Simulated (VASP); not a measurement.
# WSe2 (Amm2) in VASP: a series of runs

Runs on WSe2. Level: PBE+D3(BJ). Tasks: single point.

Everything below comes from runs of VASP 6.6.1. Logs are shortened: lines on timing, memory, paths and dates and some standing lists are left out, and cuts for length are marked.

### 1 The cell of the first run

Symmetry: Amm2, No. 38, orthorhombic system. Conventional cell: a = 12.788 Å, b = 3.279 Å, c = 5.679 Å, α = 90.00°, β = 90.00°, γ = 90.00°. Within 3.4 Å of W (site symmetry mm2) lie 8 Se at 2.35 to 3.39 Å and 6 W at 3.28 Å. W (site symmetry mm2) has 6 Se at 2.53 Å and 6 W at 3.28 Å within 3.3 Å. Se (site symmetry m) has 3 W at 2.53 Å and 7 Se at 3.28 to 3.37 Å within 3.4 Å. Se (site symmetry m) has 4 W at 2.35 to 3.39 Å and 7 Se at 3.28 to 3.37 Å within 3.4 Å.

### 2 Single point, PBE+D3(BJ) (atom 1 (W) moved by -0.000 Å along [1 0 0] and -0.840 Å along [1 2 0])

File INCAR:

```
ALGO = Normal
EDIFF = 1E-6
ENCUT = 520
GGA = PE
ISIF = 2
ISMEAR = 0
IVDW = 12
LASPH = True
LCHARG = False
LREAL = False
LWAVE = False
NBANDS = 35
NELM = 80
PREC = Accurate
SIGMA = 0.05
```

File KPOINTS:

```
k-points
0
Gamma
  9 9 2
```

File POSCAR:

```
WSe2
1.0
    3.2790216039      0.0000000000      0.0000000000
   -1.6395108019      2.8397160085      0.0000000000
    0.0000000000      0.0000000000     12.7878979243
W Se
2 4
Direct
    0.1854312196      0.3708624392      0.2500000000
    0.6666666667      0.3333333333      0.7500000000
    0.3333333333      0.6666666667      0.6182859564
    0.6666666667      0.3333333333      0.1182859564
    0.3333333333      0.6666666667      0.8817140436
    0.6666666667      0.3333333333      0.3817140436
```

Potentials or basis: VASP PAW PBE potentials, release 64 (W_sv, Se).

Launch:

```
$ cat potpaw_PBE.64/W_sv/POTCAR potpaw_PBE.64/Se/POTCAR > POTCAR
$ mpirun -np 1 vasp_std > vasp.out
```

OUTCAR:

```text
EDIFF = 1E-6
   ENCUT = 520
   GGA = PE
   ISIF = 2
   ISMEAR = 0
   IVDW = 12
   LASPH = True
   LREAL = False
   NELM = 80
   PREC = Accurate
 IVDW          = 12

 ion  position               nearest neighbor table
   1  0.185  0.371  0.250-   4 2.35   6 2.35   4 2.35   6 2.35
   2  0.667  0.333  0.750-   3 2.53   5 2.53   3 2.53   5 2.53   3 2.53   5 2.53
   3  0.333  0.667  0.618-   2 2.53   2 2.53   2 2.53
   4  0.667  0.333  0.118-   1 2.35   1 2.35
   5  0.333  0.667  0.882-   2 2.53   2 2.53   2 2.53
   6  0.667  0.333  0.382-   1 2.35   1 2.35

  LATTYP: Found a hexagonal cell.
 ALAT       =     3.2790216039
 C/A-ratio  =     3.8999126779

  Lattice vectors:

 A1 = (   3.2790216039,   0.0000000000,   0.0000000000)
 A2 = (  -1.6395108019,   2.8397160085,   0.0000000000)
 A3 = (   0.0000000000,   0.0000000000,  12.7878979243)

Analysis of symmetry for initial positions (statically):
=====================================================================
 Subroutine PRICEL returns:
 Original cell was already a primitive cell.

 Routine SETGRP: Setting up the symmetry group for a
 hexagonal supercell.

 Subroutine GETGRP returns: Found  4 space group operations
 (whereof  2 operations were pure point group operations)
 out of a pool of 24 trial point group operations.

The static configuration has the point symmetry C_1h.
 The point group associated with its full space group is C_2v.

Analysis of symmetry for dynamics (positions and initial velocities):
=====================================================================
 Subroutine PRICEL returns:
 Original cell was already a primitive cell.

 Routine SETGRP: Setting up the symmetry group for a
 hexagonal supercell.

 Subroutine GETGRP returns: Found  4 space group operations
 (whereof  2 operations were pure point group operations)
 out of a pool of 24 trial point group operations.

The dynamic configuration has the point symmetry C_1h.
 The point group associated with its full space group is C_2v.

 Subroutine INISYM returns: Found  4 space group operations
 (whereof  2 operations are pure point group operations),
 and found     1 'primitive' translations

----------------------------------------------------------------------------------------

                                     Primitive cell

  volume of cell :     119.0744

  direct lattice vectors                    reciprocal lattice vectors
     3.279021604  0.000000000  0.000000000     0.304969018  0.176073945  0.000000000
    -1.639510802  2.839716008  0.000000000     0.000000000  0.352147890  0.000000000
     0.000000000  0.000000000 12.787897924     0.000000000  0.000000000  0.078198935

  length of vectors
     3.279021604  3.279021604 12.787897924     0.352147890  0.352147890  0.078198935

  position of ions in fractional coordinates (direct lattice)
     0.185431220  0.370862439  0.250000000
     0.666666667  0.333333333  0.750000000
     0.333333333  0.666666667  0.618285956
     0.666666667  0.333333333  0.118285956
     0.333333333  0.666666667  0.881714044
     0.666666667  0.333333333  0.381714044

  ion indices of the primitive-cell ions
   primitive index   ion index
                 1           1
                 2           2
                 3           3
                 4           4
                 5           5
                 6           6

----------------------------------------------------------------------------------------

 KPOINTS: k-points

Automatic generation of k-mesh.
 Grid dimensions read from file:
 generate k-points for:    9    9    2

 Generating k-lattice:

  Cartesian coordinates                     Fractional coordinates (reciprocal lattice)
     0.033885446  0.019563772  0.000000000     0.111111111  0.000000000  0.000000000
     0.000000000  0.039127543  0.000000000     0.000000000  0.111111111  0.000000000
     0.000000000  0.000000000  0.039099468     0.000000000  0.000000000  0.500000000

  Length of vectors
     0.039127543  0.039127543  0.039099468

  Shift w.r.t. Gamma in fractional coordinates (k-lattice)
     0.000000000  0.000000000  0.000000000

 Subroutine IBZKPT returns following result:
 ===========================================

 Found     50 irreducible k-points:

 Following reciprocal coordinates:
            Coordinates               Weight
  0.000000  0.000000  0.000000      1.000000
  0.111111 -0.000000  0.000000      4.000000
  0.000000  0.111111  0.000000      2.000000
  0.222222  0.000000  0.000000      4.000000
  0.000000  0.222222  0.000000      2.000000
  0.333333  0.000000  0.000000      4.000000
[... 16 lines left out ...]
 -0.222222 -0.444444  0.000000      4.000000
  0.444444  0.333333  0.000000      4.000000
 [... further k-points ...]
   k-points           NKPTS =     50   k-points in BZ     NKDIM =     50   number of bands    NBANDS=     35
   number of dos      NEDOS =    301   number of ions     NIONS =      6
   total plane-waves  NPLWV =  55296
   dimension x,y,z NGX =    24 NGY =   24 NGZ =   96
   dimension x,y,z NGXF=    48 NGYF=   48 NGZF=  192
   ions per type =               2   4
   NGX,Y,Z   is equivalent  to a cutoff of  12.17, 12.17, 12.48 a.u.
   NGXF,Y,Z  is equivalent  to a cutoff of  24.34, 24.34, 24.96 a.u.
 SYSTEM =  unknown system
   PREC   = accura    normal or accurate (medium, high low for compatibility)
   ISTART =      0    job   : 0-new  1-cont  2-samecut
   ICHARG =      2    charge: 1-file 2-atom 10-const
   ISPIN  =      1    spin polarized calculation?
   LNONCOLLINEAR =      F non collinear calculations
   LSORBIT =      F    spin-orbit coupling
   LASPH  =      T    aspherical Exc in radial PAW
   ENCUT  =  520.0 eV  38.22 Ry    6.18 a.u.   6.10  6.10 23.78*2*pi/ulx,y,z
   NELM   =     80;   NELMIN=  2; NELMDL= -5     # of ELM steps
   EDIFF  = 0.1E-05   stopping-criterion for ELM
   LREAL  =      F    real-space projection
   EDIFFG = 0.1E-04   stopping-criterion for IOM
   NSW    =      0    number of steps for IOM
   IBRION =     -1    ionic relax: 0-MD 1-quasi-New 2-CG
   NFREE  =      0    steps in history (QN), initial steepest desc. (CG)
   ISIF   =      2    stress and relaxation
   ISYM   =      2    0-nonsym 1-usesym 2-fastsym
   POTIM  = 0.5000    time-step for ionic-motion
   TEBEG  =    0.0;   TEEND  =   0.0 temperature during run
   PSTRESS=    0.0 pullay stress
   NELECT =      52.0000    total number of electrons
   NUPDOWN=      -1.0000    fix difference up-down
   EMIN   =  10.00;   EMAX   =-10.00  energy-range for DOS
   EFERMI =   0.00;   METHOD = LEGACY
   ISMEAR =     0;   SIGMA  =   0.05  broadening in eV -4-tet -1-fermi 0-gaus
   EFERMI_NEDOS =   21; number of points for ismear=-14 and -15
   IALGO  =     38    algorithm
   IMIX   =      4    mixing-type and parameters
     AMIX     =   0.40;   BMIX     =  1.00
     AMIX_MAG =   1.60;   BMIX_MAG =  1.00
  volume/ion in A,a.u.               =      19.85       133.93
  Fermi-wavevector in a.u.,A,eV,Ry     =   1.242043  2.347120 20.989298  1.542670
  Thomas-Fermi vector in A             =   2.376414
   LORBIT       =      0    0 simple, 1 ext, 2 COOP (PROOUT), +10 PAW based schemes
   GGA     = PE    functional components
   LHFCALC =     F    Hartree Fock is set to
   AEXX    =    0.0000 exact exchange contribution
   IVDW    =    12    specifies the selected vdW correction
   LEPSILON=     F    determine dielectric tensor
   LRPA    =     F    only Hartree local field effects (RPA)
 non-spin polarized calculation
 Gauss-broadening in eV      SIGMA  =   0.05
  energy-cutoff  :      520.00
  volume of cell :      119.07
 maximum number of plane-waves:      3246
   NGX = 13   NGY = 13   NGZ = 47

 number of electron      51.9999989 magnetization

 Free energy of the ion-electron system (eV)
  ---------------------------------------------------
  ext. energy  EPLUGINS =         0.00000000
  ---------------------------------------------------
  free energy    TOTEN  =       -39.62420825 eV

  energy without entropy =      -39.61608018  energy(sigma->0) =      -39.62014421

 E-fermi :   6.9443     XC(G=0): -10.8929

 val. band max:        6.9430976610   @ k =  -0.2222   0.1111   0.0000
 cond. band min:       6.9582754962   @ k =   0.3333   0.1111   0.5000
 fundamental gap:      0.0151778353
 Fermi energy:         6.9442903851

 k-point     1 :       0.0000    0.0000    0.0000
  band No.  band energies     occupation
      1     -67.7757      2.00000
      2     -67.7040      2.00000
      3     -32.0944      2.00000
      4     -32.0462      2.00000
      5     -32.0298      2.00000
      6     -31.8906      2.00000
[... 27 lines left out ...]
     34      11.3533      0.00000
     35      12.3171      0.00000

 k-point     2 :       0.1111   -0.0000    0.0000
  band No.  band energies     occupation
      1     -67.7744      2.00000
      2     -67.7027      2.00000
      3     -32.0877      2.00000
      4     -32.0742      2.00000
      5     -32.0243      2.00000
      6     -31.9183      2.00000
[... 27 lines left out ...]
     34      11.5194      0.00000
     35      12.2625      0.00000

 k-point     3 :       0.0000    0.1111    0.0000
  band No.  band energies     occupation
      1     -67.7744      2.00000
      2     -67.7028      2.00000
      3     -32.0904      2.00000
      4     -32.0524      2.00000
      5     -32.0243      2.00000
      6     -31.9154      2.00000
[... 27 lines left out ...]
     34      12.1521      0.00000
     35      12.1908      0.00000

 k-point     4 :       0.2222    0.0000    0.0000
  band No.  band energies     occupation
      1     -67.7712      2.00000
      2     -67.6992      2.00000
      3     -32.1463      2.00000
      4     -32.0708      2.00000
      5     -32.0106      2.00000
      6     -31.9896      2.00000
[... 27 lines left out ...]
     34      11.0503      0.00000
     35      13.0163      0.00000

 k-point     5 :       0.0000    0.2222    0.0000
  band No.  band energies     occupation
      1     -67.7712      2.00000
      2     -67.6998      2.00000
      3     -32.0801      2.00000
      4     -32.0682      2.00000
      5     -32.0106      2.00000
      6     -31.9868      2.00000
[... 638 lines left out ...]
 k-point    22 :       0.3333    0.2222    0.0000
  band No.  band energies     occupation
      1     -67.7642      2.00000
      2     -67.6921      2.00000
      3     -32.2428      2.00000
      4     -32.0922      2.00000
      5     -32.0404      2.00000
      6     -32.0012      2.00000
[... 27 lines left out ...]
     34      11.5994      0.00000
     35      11.7167      0.00000

 k-point    23 :      -0.2222   -0.4444    0.0000
  band No.  band energies     occupation
      1     -67.7642      2.00000
      2     -67.6926      2.00000
      3     -32.1790      2.00000
      4     -32.0903      2.00000
      5     -32.0480      2.00000
      6     -32.0031      2.00000
[... 27 lines left out ...]
     34      11.3212      0.00000
     35      11.4744      0.00000

 k-point    24 :       0.4444    0.3333    0.0000
  band No.  band energies     occupation
      1     -67.7642      2.00000
      2     -67.6918      2.00000
      3     -32.2790      2.00000
      4     -32.0934      2.00000
      5     -32.0353      2.00000
      6     -32.0000      2.00000
[... 27 lines left out ...]
     34      11.6118      0.00000
     35      12.1225      0.00000

 [... further k-points ...]

------------------------ aborting loop because EDIFF is reached ----------------------------------------

 Edisp (eV)   -2.85426

 E8    (eV) :    -1.2734

  FORCE on cell =-STRESS in cart. coord.  units (eV):
  Direction    XX          YY          ZZ          XY          YZ          ZX
  --------------------------------------------------------------------------------------
  -------------------------------------------------------------------------------------
  Total       8.30515     0.47343    11.77302     0.00000     0.00000     0.00000
  in kB     111.74800     6.37015   158.40907     0.00000     0.00000     0.00000
  external pressure =       92.18 kB  Pullay stress =        0.00 kB

 VOLUME and BASIS-vectors are now :
 -----------------------------------------------------------------------------
  energy-cutoff  :      520.00
  volume of cell :      119.07
      direct lattice vectors                 reciprocal lattice vectors
     3.279021604  0.000000000  0.000000000     0.304969018  0.176073945  0.000000000
    -1.639510802  2.839716008  0.000000000     0.000000000  0.352147890  0.000000000
     0.000000000  0.000000000 12.787897924     0.000000000  0.000000000  0.078198935

 POSITION                                       TOTAL-FORCE (eV/Angst)
 -----------------------------------------------------------------------------------
      0.00000      1.05314      3.19697         0.000000      1.959199      0.000000
      1.63951      0.94657      9.59092        -0.000000     -0.028591      0.000000
     -0.00000      1.89314      7.90658        -0.000000     -0.009143     -0.103629
      1.63951      0.94657      1.51263        -0.000000     -0.956160     -3.581555
     -0.00000      1.89314     11.27527        -0.000000     -0.009143      0.103629
      1.63951      0.94657      4.88132        -0.000000     -0.956160      3.581555
 -----------------------------------------------------------------------------------
    total drift:                               -0.000000     -0.000754      0.000000

  FREE ENERGIE OF THE ION-ELECTRON SYSTEM (eV)
  ---------------------------------------------------
  free  energy   TOTEN  =       -42.4784683372 eV

  energy  without entropy=      -42.4703402670  energy(sigma->0) =      -42.47440430
```

Run time: 77 s. Hardware: 1 thread of Intel Xeon 6975P-C (Granite Rapids), shared host; peak memory 0.33 GiB.

Results:

| Item | Value |
| --- | --- |
| Free energy | -42.4785 eV |
| Pressure | 9.2 GPa |
| Largest force | 3.707 eV/Å |
| Band gap on the k mesh | zero (bands 26 and 27 overlap by 0.17 eV) |
| Dispersion energy per atom | -0.476 eV |

Forces in eV/Å, atoms in the order of the input:
```
W    0.000  1.959  0.000
W    0.000 -0.029  0.000
Se   0.000 -0.009 -0.104
Se   0.000 -0.956 -3.582
Se   0.000 -0.009  0.104
Se   0.000 -0.956  3.582
```

Caveat: the cell differs from its parent crystal (atom 1 (W) moved by -0.000 Å along [1 0 0] and -0.840 Å along [1 2 0]); the stress differs along the axes, from 1 to 16 GPa; spin-orbit coupling is left out, which moves the levels of the heavy elements; forces of over 1 eV/Å act on the atoms, so gaps and moduli don't describe the material at rest.

### 3 Single point, PBE+D3(BJ) (atom 1 (W) moved by -0.000 Å along [1 0 0] and +0.840 Å along [1 2 0])

File INCAR:

```
ALGO = Normal ; EDIFF = 1E-6
ENCUT = 520 ; GGA = PE
ISIF = 2 ; ISMEAR = 0
IVDW = 12 ; LASPH = True
LCHARG = False ; LREAL = False
LWAVE = False ; NBANDS = 35
NELM = 80 ; PREC = Accurate
SIGMA = 0.05
```

KPOINTS is that of step 2.

POSCAR, as its differences from that of step 2:

```diff
@@ -8,3 +8,3 @@
 Direct
-    0.1854312196      0.3708624392      0.2500000000
+    0.4812354470      0.9624708941      0.2500000000
     0.6666666667      0.3333333333      0.7500000000
```

Potentials or basis: VASP PAW PBE potentials, release 64 (W_sv, Se).

Launch:

```
$ cat potpaw_PBE.64/W_sv/POTCAR potpaw_PBE.64/Se/POTCAR > POTCAR
$ mpirun -np 1 vasp_std > vasp.out
```

Wall time 78 s (1 thread of Intel Xeon 6975P-C (Granite Rapids), shared host); peak memory 0.33 GiB.

The run converged. Its results:

| Quantity | Value |
| --- | --- |
| Free energy | -39.2798 eV |
| Pressure | 24.8 GPa |
| Largest force | 16.792 eV/Å |
| Band gap on the k mesh | zero (bands 26 and 27 overlap by 0.24 eV) |
| Dispersion energy per atom | -0.476 eV |

Forces on the atoms (eV/Å):
```
W     0.000 -16.792   0.000
W     0.000   0.049   0.000
Se    0.000   0.021  -0.054
Se    0.000   8.351 -11.241
Se    0.000   0.021   0.054
Se    0.000   8.351  11.241
```

Stress tensor (GPa, compression positive):
```
-0.37  0.00  0.00
 0.00 23.52  0.00
 0.00  0.00 51.29
```

Levels at points of the mesh, in eV from the Fermi level:
| k point | band 24 | band 25 | band 26 | band 27 | band 28 | band 29 |
| --- | --- | --- | --- | --- | --- | --- |
| (0.00, 0.00, 0.00) | -1.80 | -1.37 | -1.23 | 1.64 | 1.75 | 1.80 |
| (0.00, 0.00, 0.50) | -1.99 | -1.78 | -0.97 | 1.63 | 1.73 | 1.77 |

Caveat: the cell differs from its parent crystal (atom 1 (W) moved by -0.000 Å along [1 0 0] and +0.840 Å along [1 2 0]); the stress differs along the axes, from -0 to 51 GPa; spin-orbit coupling is left out, which moves the levels of the heavy elements; forces of over 1 eV/Å act on the atoms, so gaps and moduli don't describe the material at rest.

[end of part 1 of 3]

The gap in the log of VASP goes by the Fermi energy; the results here count the filled bands.